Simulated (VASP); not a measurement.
# CoO (Fm-3m) in VASP: single point with r2SCAN

Aim: the single point of CoO with r2SCAN.

Program: VASP 6.6.1. These are calculated values, not measurements. Logs are shortened: lines on timing, memory, paths and dates and some standing lists are left out, and cuts for length are marked.

### Step 1. The cell of the first run

The structure is cubic, space group Fm-3m (No. 225). The conventional cell has a = 4.060 Å, b = 4.060 Å, c = 4.060 Å, α = 90.00°, β = 90.00°, γ = 90.00°. Within 2.7 Å of Co (site symmetry m-3m) lie 6 O at 2.03 Å. O (site symmetry m-3m) has 6 Co at 2.03 Å within 2.7 Å.

### Step 2. Single point, r2SCAN

Input file POSCAR:

```
CoO
1.0
    1.4354055585      0.8287317856      2.3440498282
   -1.4354055585      0.8287317856      2.3440498282
    0.0000000000     -1.6574635712      2.3440498282
Co O
1 1
Direct
    0.0000000000      0.0000000000      0.0000000000
    0.5000000000      0.5000000000      0.5000000000
```

Input file INCAR.step1:

```
PREC = Accurate
ENCUT = 770
ISMEAR = 0
SIGMA = 0.02
LREAL = F
LASPH = T
NELM = 120
NBANDS = 18
GGA = PE
ALGO = Normal
EDIFF = 1E-5
LWAVE = T
LCHARG = F
GGA_COMPAT = F
```

Input file INCAR.step2:

```
PREC = Accurate
ENCUT = 770
EDIFF = 1E-6
ISMEAR = 0
SIGMA = 0.02
LREAL = F
LASPH = T
NELM = 120
ALGO = Normal
ISIF = 2
LWAVE = F
LCHARG = F
METAGGA = R2SCAN
LMIXTAU = T
NBANDS = 18
ISTART = 1
GGA_COMPAT = F
```

Input file KPOINTS:

```
regular mesh
0
Gamma
  12 12 12
```

Potentials or basis: VASP PAW PBE potentials, release 64 (Co_sv, O).

On the command line:

```sh
$ cat potpaw_PBE.64/Co_sv/POTCAR potpaw_PBE.64/O/POTCAR > POTCAR
$ cp INCAR.step1 INCAR
$ mpirun -np 1 vasp_std > vasp.out
$ cp INCAR.step2 INCAR
$ mpirun -np 1 vasp_std > vasp.out
```

OUTCAR:

```text
PREC = Accurate
   ENCUT = 770
   EDIFF = 1E-6
   ISMEAR = 0
   LREAL = F
   LASPH = T
   NELM = 120
   ISIF = 2
   METAGGA = R2SCAN
   ISTART = 1

 ion  position               nearest neighbor table
   1  0.000  0.000  0.000-   2 2.03   2 2.03   2 2.03   2 2.03   2 2.03   2 2.03
   2  0.500  0.500  0.500-   1 2.03   1 2.03   1 2.03   1 2.03   1 2.03   1 2.03

  LATTYP: Found a trigonal (rhomboedric) cell.
 ALAT       =     2.8708457094
 COS(alpha) =     0.5000120495

  Lattice vectors:

 A1 = (   1.4354055585,   0.8287317856,   2.3440498282)
 A2 = (  -1.4354055585,   0.8287317856,   2.3440498282)
 A3 = (   0.0000000000,  -1.6574635712,   2.3440498282)

Analysis of symmetry for initial positions (statically):
=====================================================================
 Subroutine PRICEL returns:
 Original cell was already a primitive cell.

 Routine SETGRP: Setting up the symmetry group for a
 trigonal (rhombohedral) supercell.

 Subroutine GETGRP returns: Found 12 space group operations
 (whereof 12 operations were pure point group operations)
 out of a pool of 12 trial point group operations.

The static configuration has the point symmetry D_3d.

Analysis of symmetry for dynamics (positions and initial velocities):
=====================================================================
 Subroutine PRICEL returns:
 Original cell was already a primitive cell.

 Routine SETGRP: Setting up the symmetry group for a
 trigonal (rhombohedral) supercell.

 Subroutine GETGRP returns: Found 12 space group operations
 (whereof 12 operations were pure point group operations)
 out of a pool of 12 trial point group operations.

The dynamic configuration has the point symmetry D_3d.

 Subroutine INISYM returns: Found 12 space group operations
 (whereof 12 operations are pure point group operations),
 and found     1 'primitive' translations

----------------------------------------------------------------------------------------

                                     Primitive cell

  volume of cell :      16.7304

  direct lattice vectors                    reciprocal lattice vectors
     1.435405559  0.828731786  2.344049828     0.348333610  0.201110503  0.142204031
    -1.435405559  0.828731786  2.344049828    -0.348333610  0.201110503  0.142204031
     0.000000000 -1.657463571  2.344049828     0.000000000 -0.402221007  0.142204031

  length of vectors
     2.870845709  2.870845709  2.870845709     0.426618946  0.426618946  0.426618946

  position of ions in fractional coordinates (direct lattice)
     0.000000000  0.000000000  0.000000000
     0.500000000  0.500000000  0.500000000

  ion indices of the primitive-cell ions
   primitive index   ion index
                 1           1
                 2           2

----------------------------------------------------------------------------------------

 KPOINTS: regular mesh

Automatic generation of k-mesh.
 Grid dimensions read from file:
 generate k-points for:   12   12   12

 Generating k-lattice:

  Cartesian coordinates                     Fractional coordinates (reciprocal lattice)
     0.029027801  0.016759209  0.011850336     0.083333333 -0.000000000 -0.000000000
    -0.029027801  0.016759209  0.011850336    -0.000000000  0.083333333 -0.000000000
     0.000000000 -0.033518417  0.011850336    -0.000000000 -0.000000000  0.083333333

  Length of vectors
     0.035551579  0.035551579  0.035551579

  Shift w.r.t. Gamma in fractional coordinates (k-lattice)
     0.000000000  0.000000000  0.000000000

 Subroutine IBZKPT returns following result:
 ===========================================

 Found    189 irreducible k-points:

 Following reciprocal coordinates:
            Coordinates               Weight
  0.000000  0.000000  0.000000      1.000000
  0.083333 -0.000000  0.000000      6.000000
  0.083333  0.083333  0.083333      2.000000
  0.166667  0.000000  0.000000      6.000000
  0.166667  0.166667  0.166667      2.000000
  0.250000  0.000000  0.000000      6.000000
[... 16 lines left out ...]
  0.333333  0.250000  0.333333      6.000000
  0.416667  0.083333 -0.000000     12.000000
 [... further k-points ...]
   k-points           NKPTS =    189   k-points in BZ     NKDIM =    189   number of bands    NBANDS=     18
   number of dos      NEDOS =    301   number of ions     NIONS =      2
   total plane-waves  NPLWV =  21952
   dimension x,y,z NGX =    28 NGY =   28 NGZ =   28
   dimension x,y,z NGXF=    56 NGYF=   56 NGZF=   56
   ions per type =               1   1
   NGX,Y,Z   is equivalent  to a cutoff of  16.21, 16.21, 16.21 a.u.
   NGXF,Y,Z  is equivalent  to a cutoff of  32.43, 32.43, 32.43 a.u.
 SYSTEM =  unknown system
   PREC   = accura    normal or accurate (medium, high low for compatibility)
   ISTART =      1    job   : 0-new  1-cont  2-samecut
   ICHARG =      0    charge: 1-file 2-atom 10-const
   ISPIN  =      1    spin polarized calculation?
   LNONCOLLINEAR =      F non collinear calculations
   LSORBIT =      F    spin-orbit coupling
   LASPH  =      T    aspherical Exc in radial PAW
   ENCUT  =  770.0 eV  56.59 Ry    7.52 a.u.   6.50  6.50  6.50*2*pi/ulx,y,z
   NELM   =    120;   NELMIN=  2; NELMDL=  0     # of ELM steps
   EDIFF  = 0.1E-05   stopping-criterion for ELM
   LREAL  =      F    real-space projection
   EDIFFG = 0.1E-04   stopping-criterion for IOM
   NSW    =      0    number of steps for IOM
   IBRION =     -1    ionic relax: 0-MD 1-quasi-New 2-CG
   NFREE  =      0    steps in history (QN), initial steepest desc. (CG)
   ISIF   =      2    stress and relaxation
   ISYM   =      2    0-nonsym 1-usesym 2-fastsym
   POTIM  = 0.5000    time-step for ionic-motion
   TEBEG  =    0.0;   TEEND  =   0.0 temperature during run
   PSTRESS=    0.0 pullay stress
   NELECT =      23.0000    total number of electrons
   NUPDOWN=      -1.0000    fix difference up-down
   EMIN   =  10.00;   EMAX   =-10.00  energy-range for DOS
   EFERMI =   0.00;   METHOD = LEGACY
   ISMEAR =     0;   SIGMA  =   0.02  broadening in eV -4-tet -1-fermi 0-gaus
   EFERMI_NEDOS =   21; number of points for ismear=-14 and -15
   IALGO  =     38    algorithm
   IMIX   =      4    mixing-type and parameters
     AMIX     =   0.40;   BMIX     =  1.00
     AMIX_MAG =   1.60;   BMIX_MAG =  1.00
  volume/ion in A,a.u.               =       8.37        56.45
  Fermi-wavevector in a.u.,A,eV,Ry     =   1.820323  3.439912 45.083953  3.313577
  Thomas-Fermi vector in A             =   2.876923
   LORBIT       =      0    0 simple, 1 ext, 2 COOP (PROOUT), +10 PAW based schemes
   METAGGA = R2SCAN    functional components
   LHFCALC =     F    Hartree Fock is set to
   AEXX    =    0.0000 exact exchange contribution
   IVDW    =     0    specifies the selected vdW correction
   LEPSILON=     F    determine dielectric tensor
   LRPA    =     F    only Hartree local field effects (RPA)
 non-spin polarized calculation
 Gauss-broadening in eV      SIGMA  =   0.02
  energy-cutoff  :      770.00
  volume of cell :       16.73
 maximum number of plane-waves:       869
 NGX is ok and might be reduce to    28
   NGX = 13   NGY = 13   NGZ = 13

 number of electron      23.0000014 magnetization

 Free energy of the ion-electron system (eV)
  ---------------------------------------------------
  ext. energy  EPLUGINS =         0.00000000
  ---------------------------------------------------
  free energy    TOTEN  =       -20.49126347 eV

  energy without entropy =      -20.49100516  energy(sigma->0) =      -20.49113432

 E-fermi :  11.2019     XC(G=0): -14.3746

 val. band max:       11.1817388648   @ k =  -0.3333   0.4167   0.1667
 cond. band min:      11.2158564418   @ k =   0.4167   0.2500  -0.3333
 fundamental gap:      0.0341175770
 Fermi energy:        11.2019469703

 k-point     1 :       0.0000    0.0000    0.0000
  band No.  band energies     occupation
      1     -87.3505      2.00000
      2     -49.2766      2.00000
      3     -49.2766      2.00000
      4     -49.2765      2.00000
      5     -11.9250      2.00000
      6       6.7521      2.00000
[... 10 lines left out ...]
     17      31.3505      0.00000
     18      31.3505      0.00000

 k-point     2 :       0.0833   -0.0000    0.0000
  band No.  band energies     occupation
      1     -87.3499      2.00000
      2     -49.2817      2.00000
      3     -49.2772      2.00000
      4     -49.2772      2.00000
      5     -11.8369      2.00000
      6       6.1603      2.00000
[... 10 lines left out ...]
     17      31.1901      0.00000
     18      32.0939      0.00000

 k-point     3 :       0.0833    0.0833    0.0833
  band No.  band energies     occupation
      1     -87.3499      2.00000
      2     -49.2817      2.00000
      3     -49.2772      2.00000
      4     -49.2772      2.00000
      5     -11.8369      2.00000
      6       6.1602      2.00000
[... 10 lines left out ...]
     17      31.1901      0.00000
     18      32.0937      0.00000

 k-point     4 :       0.1667    0.0000    0.0000
  band No.  band energies     occupation
      1     -87.3485      2.00000
      2     -49.2960      2.00000
      3     -49.2789      2.00000
      4     -49.2789      2.00000
      5     -11.5876      2.00000
      6       4.9237      2.00000
[... 375 lines left out ...]
      4     -49.2842      2.00000
      5     -10.9196      2.00000
      6       2.7713      2.00000
[... 10 lines left out ...]
     17      28.1532      0.00000
     18      33.7142      0.00000

 k-point    23 :       0.3333    0.2500    0.3333
  band No.  band energies     occupation
      1     -87.3448      2.00000
      2     -49.3284      2.00000
      3     -49.2858      2.00000
      4     -49.2842      2.00000
      5     -10.9196      2.00000
      6       2.7713      2.00000
[... 10 lines left out ...]
     17      28.1533      0.00000
     18      33.7145      0.00000

 k-point    24 :       0.4167    0.0833   -0.0000
  band No.  band energies     occupation
      1     -87.3431      2.00000
      2     -49.3439      2.00000
      3     -49.2872      2.00000
      4     -49.2870      2.00000
      5     -10.5802      2.00000
      6       1.9206      2.00000
[... 10 lines left out ...]
     17      27.2560      0.00000
     18      34.8134      0.00000

 [... further k-points ...]

------------------------ aborting loop because EDIFF is reached ----------------------------------------

  FORCE on cell =-STRESS in cart. coord.  units (eV):
  Direction    XX          YY          ZZ          XY          YZ          ZX
  --------------------------------------------------------------------------------------
  -------------------------------------------------------------------------------------
  Total       -0.0851013     -0.0851013     -0.0852804      0.0000000     -0.0000000     -0.0000000
  in kB       -8.1496717     -8.1496717     -8.1668235      0.0000000     -0.0000000     -0.0000000
  external PRESSURE =      -8.1553890 kB  Pullay stress =       0.0000000 kB

 VOLUME and BASIS-vectors are now :
 -----------------------------------------------------------------------------
  energy-cutoff  :      770.00
  volume of cell :       16.73
      direct lattice vectors                 reciprocal lattice vectors
     1.435405559  0.828731786  2.344049828     0.348333610  0.201110503  0.142204031
    -1.435405559  0.828731786  2.344049828    -0.348333610  0.201110503  0.142204031
     0.000000000 -1.657463571  2.344049828     0.000000000 -0.402221007  0.142204031

 POSITION                                       TOTAL-FORCE (eV/Angst)
 -----------------------------------------------------------------------------------
      0.00000      0.00000      0.00000        -0.000000     -0.000000     -0.000000
      0.00000      0.00000      3.51607         0.000000      0.000000      0.000000
 -----------------------------------------------------------------------------------
    total drift:                                0.000000      0.000000      0.000000

  FREE ENERGIE OF THE ION-ELECTRON SYSTEM (eV)
  ---------------------------------------------------
  free  energy   TOTEN  =       -20.4912634749 eV

  energy  without entropy=      -20.4910051632  energy(sigma->0) =      -20.49113432
```

It took 6.9 min on 1 thread of Intel Xeon Platinum 8259CL at 2.50GHz (Skylake/Cascade Lake), shared host; peak memory 0.24 GiB.

What came out:

```yaml
Free_energy: -20.4913 eV
Pressure: -0.8 GPa
Band_gap_on_the_k_mesh: zero (an odd number of electrons rules out a gap without spin polarisation)
```

Caveat: the PAW data sets were made with another functional, which shifts forces and pressure a little; an odd number of electrons without spin polarisation forces a metal; a magnetic or distorted state may lie lower; the run has no spin polarisation; semilocal functionals often make such compounds metallic where correlation or magnetic order opens a gap, which also shifts bond lengths. Spin polarisation is off, so any magnetic state and its effect on volume and gap are missing.

The gap in the log of VASP goes by the Fermi energy; the results here count the filled bands.